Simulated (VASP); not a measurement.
# Fe (P6_3/mmc) in VASP: a series of runs, part 2 of 2

VASP 6.6.1. The steps go on from the part before.

## (4) Single point, PBEsol (10.27 Å³/atom)

This run uses another cell than the first one, of 10.27 Å³/atom.

The input, INCAR:

```
SYSTEM = Fe
ALGO = Normal
EDIFF = 1E-7
ENCUT = 520
GGA = PS
ISIF = 2
ISMEAR = -1
LASPH = .TRUE.
LCHARG = .FALSE.
LREAL = .FALSE.
LWAVE = .FALSE.
NBANDS = 24
NELM = 80
PREC = Accurate
SIGMA = 0.1
```

The input, KPOINTS:

```
k-points
0
G
  20 20 6
  0 0 0
```

The input, POSCAR:

```
Fe
1.0
    2.4513221796      0.0000000000      0.0000000000
   -1.2256610898      2.1229072804      0.0000000000
    0.0000000000      0.0000000000      7.8907797093
Fe
4
Direct
    0.0000000000      1.0000000000      0.0000000000
    0.0000000000      1.0000000000      0.5000000000
    0.3333333333      0.6666666667      0.2500000000
    0.6666666667      0.3333333333      0.7500000000
```

Potentials or basis: VASP PAW PBE potentials, release 64 (Fe).

Started as:

```
$ cat potpaw_PBE.64/Fe/POTCAR > POTCAR
$ mpirun -np 1 vasp_std > vasp.out
```

OUTCAR:

```text
SYSTEM = Fe
   EDIFF = 1E-7
   ENCUT = 520
   GGA = PS
   ISIF = 2
   ISMEAR = -1
   LASPH = .TRUE.
   LREAL = .FALSE.
   NELM = 80
   PREC = Accurate

 ion  position               nearest neighbor table
   1  0.000  0.000  0.000-   3 2.43   4 2.43   4 2.43   3 2.43   4 2.43   3 2.43
   2  0.000  0.000  0.500-   3 2.43   4 2.43   4 2.43   3 2.43   4 2.43   3 2.43
   3  0.333  0.667  0.250-   1 2.43   2 2.43   1 2.43   2 2.43   1 2.43   2 2.43
   4  0.667  0.333  0.750-   1 2.43   2 2.43   1 2.43   2 2.43   1 2.43   2 2.43

  LATTYP: Found a hexagonal cell.
 ALAT       =     2.4513221796
 C/A-ratio  =     3.2189892357

  Lattice vectors:

 A1 = (   2.4513221796,   0.0000000000,   0.0000000000)
 A2 = (  -1.2256610898,   2.1229072804,   0.0000000000)
 A3 = (   0.0000000000,   0.0000000000,   7.8907797093)

Analysis of symmetry for initial positions (statically):
=====================================================================
 Subroutine PRICEL returns:
 Original cell was already a primitive cell.

 Routine SETGRP: Setting up the symmetry group for a
 hexagonal supercell.

 Subroutine GETGRP returns: Found 24 space group operations
 (whereof 12 operations were pure point group operations)
 out of a pool of 24 trial point group operations.

The static configuration has the point symmetry D_3d.
 The point group associated with its full space group is D_6h.

Analysis of symmetry for dynamics (positions and initial velocities):
=====================================================================
 Subroutine PRICEL returns:
 Original cell was already a primitive cell.

 Routine SETGRP: Setting up the symmetry group for a
 hexagonal supercell.

 Subroutine GETGRP returns: Found 24 space group operations
 (whereof 12 operations were pure point group operations)
 out of a pool of 24 trial point group operations.

The dynamic configuration has the point symmetry D_3d.
[... 114 lines left out ...]
   PSTRESS=    0.0 pullay stress
   NELECT =      32.0000    total number of electrons
   NUPDOWN=      -1.0000    fix difference up-down
   EMIN   =  10.00;   EMAX   =-10.00  energy-range for DOS
   EFERMI =   0.00;   METHOD = LEGACY
   ISMEAR =    -1;   SIGMA  =   0.10  broadening in eV -4-tet -1-fermi 0-gaus
   EFERMI_NEDOS =   21; number of points for ismear=-14 and -15
   IALGO  =     38    algorithm
   IMIX   =      4    mixing-type and parameters
     AMIX     =   0.40;   BMIX     =  1.00
     AMIX_MAG =   1.60;   BMIX_MAG =  1.00
  volume/ion in A,a.u.               =      10.27        69.28
  Fermi-wavevector in a.u.,A,eV,Ry     =   1.506518  2.846907 30.879742  2.269597
  Thomas-Fermi vector in A             =   2.617225
   LORBIT       =      0    0 simple, 1 ext, 2 COOP (PROOUT), +10 PAW based schemes
   GGA     = PS    functional components
   LHFCALC =     F    Hartree Fock is set to
   AEXX    =    0.0000 exact exchange contribution
   IVDW    =     0    specifies the selected vdW correction
   LEPSILON=     F    determine dielectric tensor
   LRPA    =     F    only Hartree local field effects (RPA)
 non-spin polarized calculation
  energy-cutoff  :      520.00
  volume of cell :       41.06
 maximum number of plane-waves:      1130
   NGX =  9   NGY =  9   NGZ = 29

 number of electron      32.0000033 magnetization

 Free energy of the ion-electron system (eV)
  ---------------------------------------------------
  ext. energy  EPLUGINS =         0.00000000
  ---------------------------------------------------
  free energy    TOTEN  =       -35.54903289 eV

  energy without entropy =      -35.32375021  energy(sigma->0) =      -35.43639155

 E-fermi :   6.6453     XC(G=0): -13.9088

 val. band max:        6.6435667746   @ k =   0.0500   0.0500   0.1667
 cond. band min:       6.6458375951   @ k =   0.2500   0.2500   0.0000
 fundamental gap:      0.0022708206
 Fermi energy:         6.6453393045

 k-point     1 :       0.0000    0.0000    0.0000
  band No.  band energies     occupation
      1      -2.2565      2.00000
      2       0.1167      2.00000
      3       0.1243      2.00000
      4       1.7564      2.00000
      5       4.5192      2.00000
      6       4.5216      2.00000
[... 637 lines left out ...]
     23       8.3153      0.00000
     24      13.8716      0.00000

 [... further k-points ...]
[... 5 lines left out ...]
  --------------------------------------------------------------------------------------
  -------------------------------------------------------------------------------------
  Total       -2.9812954     -2.9812954     -3.0507592     -0.0000000     -0.0000000     -0.0000000
  in kB     -116.3226400   -116.3226400   -119.0329426     -0.0000000     -0.0000000     -0.0000000
  external PRESSURE =    -117.2260742 kB  Pullay stress =       0.0000000 kB

 VOLUME and BASIS-vectors are now :
 -----------------------------------------------------------------------------
  energy-cutoff  :      520.00
  volume of cell :       41.06
      direct lattice vectors                 reciprocal lattice vectors
     2.451322180  0.000000000  0.000000000     0.407943113  0.235526066  0.000000000
    -1.225661090  2.122907280  0.000000000     0.000000000  0.471052132  0.000000000
     0.000000000  0.000000000  7.890779709     0.000000000  0.000000000  0.126730189

 POSITION                                       TOTAL-FORCE (eV/Angst)
 -----------------------------------------------------------------------------------
      0.00000      0.00000      0.00000         0.000000      0.000000     -0.000000
      0.00000      0.00000      3.94539         0.000000      0.000000     -0.000000
     -0.00000      1.41527      1.97269        -0.000000      0.000000      0.000000
      1.22566      0.70764      5.91808         0.000000      0.000000      0.000000
 -----------------------------------------------------------------------------------
    total drift:                                0.000000     -0.000000      0.000000

  FREE ENERGIE OF THE ION-ELECTRON SYSTEM (eV)
  ---------------------------------------------------
  free  energy   TOTEN  =       -35.5490328908 eV

  energy  without entropy=      -35.3237502080  energy(sigma->0) =      -35.43639155
```

OSZICAR:

```text
N       E                     dE             d eps       ncg     rms          rms(c)
DAV:   1     0.223935256150E+03    0.22394E+03   -0.13985E+04  8688   0.178E+03
DAV:   2    -0.294138186112E+02   -0.25335E+03   -0.23694E+03  8576   0.349E+02
DAV:   3    -0.423309169146E+02   -0.12917E+02   -0.11468E+02  9320   0.112E+02
DAV:   4    -0.426620954118E+02   -0.33118E+00   -0.32083E+00  8832   0.183E+01
DAV:   5    -0.426653610600E+02   -0.32656E-02   -0.32643E-02  9088   0.161E+00    0.259E+01
DAV:   6    -0.360636346001E+02    0.66017E+01   -0.48694E+01  8528   0.101E+02    0.417E+00
DAV:   7    -0.357476221588E+02    0.31601E+00   -0.34381E+00  9088   0.294E+01    0.567E+00
DAV:   8    -0.357227031432E+02    0.24919E-01   -0.12229E+00  9456   0.221E+01    0.495E+00
DAV:   9    -0.355750369552E+02    0.14767E+00   -0.24643E-01 10064   0.946E+00    0.788E-01
DAV:  10    -0.355518996111E+02    0.23137E-01   -0.23156E-02  9992   0.167E+00    0.189E-01
DAV:  11    -0.355490338376E+02    0.28658E-02   -0.28192E-03  8520   0.796E-01    0.514E-02
DAV:  12    -0.355490354222E+02   -0.15846E-05   -0.14739E-04  9040   0.166E-01    0.153E-02
DAV:  13    -0.355490337900E+02    0.16322E-05   -0.43922E-06  9056   0.280E-02    0.701E-03
DAV:  14    -0.355490328107E+02    0.97926E-06   -0.35338E-07  5872   0.102E-02    0.166E-03
DAV:  15    -0.355490329155E+02   -0.10474E-06   -0.11381E-07  4424   0.429E-03    0.525E-04
DAV:  16    -0.355490328908E+02    0.24721E-07   -0.26232E-08  4344   0.197E-03
   1 F= -.35549033E+02 E0= -.35436392E+02  d E =-.225283E+00
```

Run time: 2.5 min. Hardware: 1 thread of Intel Xeon Platinum 8375C at 2.90GHz (Ice Lake), shared host; peak memory 0.25 GiB.

Results:

| Property | Result |
| --- | --- |
| Free energy | -35.5490 eV |
| Pressure | -11.7 GPa |
| Band gap on the k mesh | zero (bands 16 and 17 overlap by 1.68 eV) |

Stress tensor (GPa, compression positive):
```
-11.63   0.00   0.00
  0.00 -11.63   0.00
  0.00   0.00 -11.90
```

Levels at points of the mesh, in eV from the Fermi level:
```
           k point  band 12  band 13  band 14  band 15  band 16  band 17  band 18  band 19  band 20  band 21
(0.00, 0.00, 0.00)    -1.39    -1.39    -1.31    -1.31    -0.46    -0.46    -0.02    -0.02     0.30     0.35
(0.50, 0.00, 0.00)    -0.58    -0.54     0.83     0.91     0.92     0.99     1.00     1.10     1.14     1.17
(0.00, 0.00, 0.50)    -1.51    -1.51    -1.51    -1.21    -1.21    -0.22    -0.22    -0.22    -0.22     0.65
(0.50, 0.00, 0.50)    -1.02    -0.41    -0.41     0.51     0.51     0.93     0.93     1.09     1.09     2.52
```

Caveat: the cell stands under tension; the PAW data sets were made with another functional, which shifts forces and pressure a little; the run has no spin polarisation. Spin polarisation is off, so any magnetic state and its effect on volume and gap are missing.

## (5) The runs side by side

| cell | gap on the mesh (eV) | pressure (GPa) |
| --- | --- | --- |
| a = 2.387, b = 2.387, c = 7.683 Å, angles 90.0, 90.0, 120.0°, 4 atoms | none | 13.7 |
| a = 2.419, b = 2.419, c = 7.788 Å, angles 90.0, 90.0, 120.0°, 4 atoms | none | -0.4 |
| a = 2.451, b = 2.451, c = 7.891 Å, angles 90.0, 90.0, 120.0°, 4 atoms | none | -11.7 |

Alike in all rows: task single point; level PBEsol; potentials or basis VASP PAW PBE potentials, release 64 (Fe); no spin polarisation; k mesh 20 × 20 × 6; cutoff (eV) 520; smearing fermi-dirac 0.1 eV.

Caveats: the PAW data sets were made with another functional, which shifts forces and pressure a little; the run has no spin polarisation; the cell stands under pressure (at least some runs); the cell stands under tension (at least some runs).

Absolute energies hang on the potentials; compare differences alone.
